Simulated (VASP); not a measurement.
# Mn3PdN (Pm-3m) in VASP: notebook

Mn3PdN is run at these levels: LDA+U; tasks: single point.

Program: VASP 6.6.1. These are calculated values, not measurements. Logs are shortened: lines on timing, memory, paths and dates and some standing lists are left out, and cuts for length are marked.

### 1 The cell of the first run

Symmetry: Pm-3m, No. 221, cubic system. The conventional cell has a = 3.979 Å, b = 3.979 Å, c = 3.979 Å, α = 90.00°, β = 90.00°, γ = 90.00°. Mn (site symmetry 4/mmm) has 2 N at 1.99 Å within 2.6 Å. Pd (site symmetry m-3m) has 12 Mn at 2.81 Å and 8 N at 3.45 Å within 3.7 Å. Within 2.6 Å of N (site symmetry m-3m) lie 6 Mn at 1.99 Å.

### 2 Single point, LDA+U, collinear spin, ferromagnetic start

Contents of INCAR:

```
SYSTEM = Mn3PdN
ALGO = Normal
EDIFF = 1E-6
ENCUT = 600
GGA = CA
GGA_COMPAT = .False.
ISIF = 2
ISMEAR = -1
ISPIN = 2
LASPH = .True.
LCHARG = .False.
LDAU = .True.
LDAUJ = 0 0 0
LDAUL = 2 -1 -1
LDAUPRINT = 1
LDAUTYPE = 2
LDAUU = 1 0 0
LMAXMIX = 4
LORBIT = 11
LREAL = .False.
LWAVE = .False.
MAGMOM = 5.2 5.2 5.2 0 0
NBANDS = 39
NELM = 200
PREC = Accurate
SIGMA = 0.15
```

Contents of KPOINTS:

```
k-points
0
Gamma
  5 5 5
  0 0 0
```

Contents of POSCAR:

```
Mn3PdN
1.0
    3.9790000000      0.0000000000      0.0000000000
    0.0000000000      3.9790000000      0.0000000000
    0.0000000000      0.0000000000      3.9790000000
Mn Pd N
3 1 1
Direct
    0.0000000000      0.5000000000      0.5000000000
    0.5000000000      0.0000000000      0.5000000000
    0.5000000000      0.5000000000      0.0000000000
    0.0000000000      0.0000000000      0.0000000000
    0.5000000000      0.5000000000      0.5000000000
```

Potentials or basis: VASP PAW LDA potentials, release 64 (Mn_pv, Pd, N).

On the command line:

```sh
$ cat potpaw_LDA.64/Mn_pv/POTCAR potpaw_LDA.64/Pd/POTCAR potpaw_LDA.64/N/POTCAR > POTCAR
$ mpirun -np 1 vasp_std > vasp.out
```

OUTCAR:

```text
SYSTEM = Mn3PdN
   EDIFF = 1E-6
   ENCUT = 600
   GGA = CA
   ISIF = 2
   ISMEAR = -1
   ISPIN = 2
   LASPH = .True.
   LORBIT = 11
   LREAL = .False.
   NELM = 200
   PREC = Accurate

 ion  position               nearest neighbor table
   1  0.000  0.500  0.500-   5 1.99   5 1.99   4 2.81   2 2.81   3 2.81   4 2.81   2 2.81   4 2.81
                             4 2.81   2 2.81   3 2.81   3 2.81   3 2.81   2 2.81
   2  0.500  0.000  0.500-   5 1.99   5 1.99   4 2.81   1 2.81   3 2.81   4 2.81   1 2.81   3 2.81
                             3 2.81   3 2.81   1 2.81   4 2.81   4 2.81   1 2.81
   3  0.500  0.500  0.000-   5 1.99   5 1.99   4 2.81   1 2.81   1 2.81   2 2.81   2 2.81   2 2.81
                             4 2.81   2 2.81   1 2.81   4 2.81   1 2.81   4 2.81
   4  0.000  0.000  0.000-   1 2.81   2 2.81   3 2.81   1 2.81   2 2.81   1 2.81   3 2.81   1 2.81
                             2 2.81   3 2.81   2 2.81   3 2.81
   5  0.500  0.500  0.500-   1 1.99   2 1.99   3 1.99   3 1.99   2 1.99   1 1.99

  LATTYP: Found a simple cubic cell.
 ALAT       =     3.9790000000

  Lattice vectors:

 A1 = (   3.9790000000,   0.0000000000,   0.0000000000)
 A2 = (   0.0000000000,   3.9790000000,   0.0000000000)
 A3 = (   0.0000000000,   0.0000000000,   3.9790000000)

Analysis of symmetry for initial positions (statically):
=====================================================================
 Subroutine PRICEL returns:
 Original cell was already a primitive cell.

 Routine SETGRP: Setting up the symmetry group for a
 simple cubic supercell.

 Subroutine GETGRP returns: Found 48 space group operations
 (whereof 48 operations were pure point group operations)
 out of a pool of 48 trial point group operations.

The static configuration has the point symmetry O_h .

Analysis of symmetry for dynamics (positions and initial velocities):
=====================================================================
 Subroutine PRICEL returns:
 Original cell was already a primitive cell.

 Routine SETGRP: Setting up the symmetry group for a
 simple cubic supercell.

 Subroutine GETGRP returns: Found 48 space group operations
 (whereof 48 operations were pure point group operations)
 out of a pool of 48 trial point group operations.

The dynamic configuration has the point symmetry O_h .

Analysis of structural, dynamic, and magnetic symmetry:
=====================================================================
 Subroutine PRICEL returns:
 Original cell was already a primitive cell.

 Routine SETGRP: Setting up the symmetry group for a
 simple cubic supercell.

 Subroutine GETGRP returns: Found 48 space group operations
 (whereof 48 operations were pure point group operations)
 out of a pool of 48 trial point group operations.

The overall configuration has the point symmetry O_h .

 Subroutine INISYM returns: Found 48 space group operations
 (whereof 48 operations are pure point group operations),
 and found     1 'primitive' translations

----------------------------------------------------------------------------------------

                                     Primitive cell

  volume of cell :      62.9973

  direct lattice vectors                    reciprocal lattice vectors
     3.979000000  0.000000000  0.000000000     0.251319427  0.000000000  0.000000000
     0.000000000  3.979000000  0.000000000     0.000000000  0.251319427  0.000000000
     0.000000000  0.000000000  3.979000000     0.000000000  0.000000000  0.251319427

  length of vectors
     3.979000000  3.979000000  3.979000000     0.251319427  0.251319427  0.251319427

  position of ions in fractional coordinates (direct lattice)
     0.000000000  0.500000000  0.500000000
     0.500000000  0.000000000  0.500000000
     0.500000000  0.500000000  0.000000000
     0.000000000  0.000000000  0.000000000
[... 79 lines left out ...]
   EMIN   =  10.00;   EMAX   =-10.00  energy-range for DOS
   EFERMI =   0.00;   METHOD = LEGACY
   ISMEAR =    -1;   SIGMA  =   0.15  broadening in eV -4-tet -1-fermi 0-gaus
   EFERMI_NEDOS =   21; number of points for ismear=-14 and -15
   IALGO  =     38    algorithm
   IMIX   =      4    mixing-type and parameters
     AMIX     =   0.40;   BMIX     =  1.00
     AMIX_MAG =   1.60;   BMIX_MAG =  1.00
  volume/ion in A,a.u.               =      12.60        85.03
  Fermi-wavevector in a.u.,A,eV,Ry     =   1.555126  2.938761 32.904543  2.418416
  Thomas-Fermi vector in A             =   2.659112
   LORBIT       =     11    0 simple, 1 ext, 2 COOP (PROOUT), +10 PAW based schemes
 LDA+U is selected, type is set to LDAUTYPE =  2
   angular momentum for each species LDAUL =     2   -1   -1
   U (eV)           for each species LDAUU =   1.0  0.0  0.0
   J (eV)           for each species LDAUJ =   0.0  0.0  0.0
   GGA     = CA    functional components
   LHFCALC =     F    Hartree Fock is set to
   AEXX    =    0.0000 exact exchange contribution
   IVDW    =     0    specifies the selected vdW correction
   LEPSILON=     F    determine dielectric tensor
   LRPA    =     F    only Hartree local field effects (RPA)
 spin polarized calculation
  energy-cutoff  :      600.00
  volume of cell :       63.00
 maximum number of plane-waves:      2121
 NGX is ok and might be reduce to    32

 number of electron      54.0000009 magnetization       9.5395401

atom =   1  type =  1  l = 2

 onsite density matrix

spin component  1
[... 83 lines left out ...]
  o =  0.0593  v =  0.0000  0.0000  0.0000  0.0000  0.0000  0.0000 -0.0000 -0.0000  0.0000 -1.0000      0.0000  0.0000  0.0000  0.0000  0.0000  0.0000  0.0000  0.0000  0.0000  0.0000
  o =  0.1710  v =  0.0000  0.0000  0.0000  0.0000  0.0000  0.0000 -0.0301  0.0000 -0.9995 -0.0000      0.0000  0.0000  0.0000  0.0000  0.0000  0.0000  0.0000  0.0000  0.0000  0.0000
  o =  0.1710  v =  0.0000  0.0000  0.0000  0.0000  0.0000  0.0000 -0.9995 -0.0000  0.0301  0.0000      0.0000  0.0000  0.0000  0.0000  0.0000  0.0000  0.0000  0.0000  0.0000  0.0000
  o =  0.2129  v =  0.0000  0.0000  0.0000  0.0000  0.0000  1.0000  0.0000  0.0000  0.0000  0.0000      0.0000  0.0000  0.0000  0.0000  0.0000  0.0000  0.0000  0.0000  0.0000  0.0000
  o =  0.2657  v =  0.0000  0.0000  0.0000  0.0000  0.0000  0.0000  0.0000 -1.0000 -0.0000  0.0000      0.0000  0.0000  0.0000  0.0000  0.0000  0.0000  0.0000  0.0000  0.0000  0.0000
  o =  0.6807  v =  0.0000  0.0000  1.0000  0.0000 -0.0000  0.0000  0.0000  0.0000  0.0000  0.0000      0.0000  0.0000  0.0000  0.0000  0.0000  0.0000  0.0000  0.0000  0.0000  0.0000
  o =  0.8653  v =  1.0000  0.0000  0.0000  0.0000  0.0000  0.0000  0.0000  0.0000  0.0000  0.0000      0.0000  0.0000  0.0000  0.0000  0.0000  0.0000  0.0000  0.0000  0.0000  0.0000
  o =  0.8753  v =  0.0000  0.6402 -0.0000 -0.7682  0.0000  0.0000  0.0000  0.0000  0.0000  0.0000      0.0000  0.0000  0.0000  0.0000  0.0000  0.0000  0.0000  0.0000  0.0000  0.0000
  o =  0.8753  v =  0.0000 -0.7682  0.0000 -0.6402 -0.0000  0.0000  0.0000  0.0000  0.0000  0.0000      0.0000  0.0000  0.0000  0.0000  0.0000  0.0000  0.0000  0.0000  0.0000  0.0000
  o =  0.8959  v =  0.0000 -0.0000  0.0000  0.0000  1.0000  0.0000  0.0000  0.0000  0.0000  0.0000      0.0000  0.0000  0.0000  0.0000  0.0000  0.0000  0.0000  0.0000  0.0000  0.0000

 number of electron      54.0000008 magnetization      10.4352755

 Free energy of the ion-electron system (eV)
  ---------------------------------------------------
  ext. energy  EPLUGINS =         0.00000000
  ---------------------------------------------------
  free energy    TOTEN  =       -43.83793927 eV

  energy without entropy =      -43.56332102  energy(sigma->0) =      -43.70063014

 E-fermi :   8.1642     XC(G=0): -12.9317

 val. band max:        8.1610975413   @ k =   0.2000   0.2000   0.2000
 cond. band min:       8.1985654929   @ k =   0.4000   0.2000   0.0000
 fundamental gap:      0.0374679516
 Fermi energy:         8.1641926810

 spin component 1

 k-point     1 :       0.0000    0.0000    0.0000
  band No.  band energies     occupation
      1     -40.9936      1.00000
      2     -40.9936      1.00000
      3     -40.9936      1.00000
      4     -40.8271      1.00000
      5     -40.8271      1.00000
      6     -40.8271      1.00000
[... 409 lines left out ...]
     38      15.5513      0.00000
     39      16.7586      0.00000
 Fermi energy:         8.1641926810

 spin component 2

 k-point     1 :       0.0000    0.0000    0.0000
  band No.  band energies     occupation
      1     -37.8844      1.00000
      2     -37.8844      1.00000
      3     -37.8844      1.00000
      4     -37.4480      1.00000
      5     -37.4480      1.00000
      6     -37.4480      1.00000
[... 409 lines left out ...]
     38      16.4158      0.00000
     39      17.8564      0.00000

------------------------ aborting loop because EDIFF is reached ----------------------------------------

  FORCE on cell =-STRESS in cart. coord.  units (eV):
  Direction    XX          YY          ZZ          XY          YZ          ZX
  --------------------------------------------------------------------------------------
  -------------------------------------------------------------------------------------
  Total       -5.2541607     -5.2541607     -5.2541607     -0.0000000     -0.0000000     -0.0000000
  in kB     -133.6263545   -133.6263545   -133.6263545     -0.0000000     -0.0000000     -0.0000000
  external PRESSURE =    -133.6263545 kB  Pullay stress =       0.0000000 kB

 VOLUME and BASIS-vectors are now :
 -----------------------------------------------------------------------------
  energy-cutoff  :      600.00
  volume of cell :       63.00
      direct lattice vectors                 reciprocal lattice vectors
     3.979000000  0.000000000  0.000000000     0.251319427  0.000000000  0.000000000
     0.000000000  3.979000000  0.000000000     0.000000000  0.251319427  0.000000000
     0.000000000  0.000000000  3.979000000     0.000000000  0.000000000  0.251319427

 POSITION                                       TOTAL-FORCE (eV/Angst)
 -----------------------------------------------------------------------------------
      0.00000      1.98950      1.98950         0.000000      0.000000      0.000000
      1.98950      0.00000      1.98950         0.000000      0.000000      0.000000
      1.98950      1.98950      0.00000         0.000000      0.000000      0.000000
      0.00000      0.00000      0.00000         0.000000      0.000000      0.000000
      1.98950      1.98950      1.98950         0.000000      0.000000      0.000000
 -----------------------------------------------------------------------------------
    total drift:                                0.000000     -0.000000     -0.000000

  FREE ENERGIE OF THE ION-ELECTRON SYSTEM (eV)
  ---------------------------------------------------
  free  energy   TOTEN  =       -43.8379392706 eV

  energy  without entropy=      -43.5633210154  energy(sigma->0) =      -43.70063014

 total charge

# of ion       s       p       d       tot
------------------------------------------
    1        0.302   6.290   5.045  11.637
    2        0.302   6.290   5.045  11.637
    3        0.302   6.290   5.045  11.637
    4        0.510   0.486   8.474   9.470
    5        1.225   2.471   0.000   3.696
--------------------------------------------------
tot          2.641  21.826  23.609  48.076

 magnetization (x)

# of ion       s       p       d       tot
------------------------------------------
    1        0.010   0.007   3.307   3.324
    2        0.010   0.007   3.307   3.324
    3        0.010   0.007   3.307   3.324
    4       -0.065  -0.063   0.409   0.281
    5       -0.012  -0.079   0.000  -0.091
--------------------------------------------------
tot         -0.047  -0.122  10.330  10.161
```

Wall time 48 s (1 thread of Intel Xeon 8481C, shared host); peak memory 0.19 GiB.

Results:

```
Free energy                                           : -43.8379 eV
Pressure                                              : -13.4 GPa
Net moment                                            : 10.44 μB per cell
Site moments                                          : Mn +3.32; Pd +0.28; N -0.09 μB
Valence electrons inside the program's atomic spheres : Mn 11.64; Pd 9.47; N 3.70
```

Levels at points of the mesh, in eV from the Fermi level:
Spin up:
```tsv
k point	band 29	band 30	band 31	band 32	band 33	band 34	band 35	band 36	band 37	band 38
(0.00, 0.00, 0.00)	-0.92	-0.92	-0.52	-0.52	-0.52	1.82	4.56	4.56	4.56	7.33
```
Spin down:
```
           k point  band 19  band 20  band 21  band 22  band 23  band 24  band 25  band 26
(0.00, 0.00, 0.00)    -3.12    -0.21    -0.21    -0.21     1.11     1.11     1.65     1.65
```

Eigenvalues of the final occupation matrices:
| site | spin | trace | eigenvalues |
| --- | --- | --- | --- |
| site 1 d | 1 | 4.19 | 0.68 0.87 0.88 0.88 0.90 |
| site 1 d | 2 | 0.88 | 0.06 0.17 0.17 0.21 0.27 |
| site 2 d | 1 | 4.19 | 0.68 0.87 0.88 0.88 0.90 |
| site 2 d | 2 | 0.88 | 0.06 0.17 0.17 0.21 0.27 |
| site 3 d | 1 | 4.19 | 0.68 0.87 0.88 0.88 0.90 |
| site 3 d | 2 | 0.88 | 0.06 0.17 0.17 0.21 0.27 |

Caveat: the cell stands under tension; the run started ferromagnetic, and an antiferromagnetic order may lie lower in energy. The state reached can hang on the start; a lower one may exist.

[end of part 1 of 2]
